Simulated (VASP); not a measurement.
The system is FeO.

```xyz
2
Lattice="0.0000 2.1554 2.1554 2.1554 0.0000 2.1554 2.1554 2.1554 0.0000" Properties=species:S:1:pos:R:3 pbc="T T T"
Fe    0.0000    0.0000    0.0000
O     2.1554    2.1554    2.1554
```

Base run:

- Program: VASP 6.6.1
- Functional: PBEsol
- Potentials or basis: VASP PAW PBE potentials, release 64 (Fe, O)
- Cutoff: 600 eV
- k mesh: 8 × 8 × 8
- Occupations: gaussian, width 0.05 eV
- Spin: collinear spin, ferromagnetic start
- Starting moments: [1.0, 0.0] μB
- Fixed moment: 1 μB
- Hubbard terms: Fe d U = 7.0 eV

Its results: pressure -26.5 GPa; site moments Fe +1.13; O -0.10 μB.

The run is repeated on the same cell with these changes: fixed moment from 1 μB to 2 μB; moments at the start from [1.0, 0.0] to [2.0, 0.0]. What comes out?

Pressure -21.9 GPa; site moments Fe +2.39; O -0.29 μB.

Caveats: the cell stands under tension; the PAW data sets were made with another functional, which shifts forces and pressure a little; the total moment is fixed, so each spin has its own Fermi level and the state may be an excited one; a cell with one magnetic atom can't hold antiferromagnetic order, which such compounds often take.

Cost: of two timed runs behind this (PBEsol+U single point; inputs of 2 atoms), the shorter took 20 s of wall time and the longer 21 s, on one MPI rank of Intel Xeon (Emerald Rapids) or Intel Xeon 8481C. Launch command: `mpirun -np 1 vasp_std > vasp.out`. The hosts were shared with other jobs, which can slow a run.
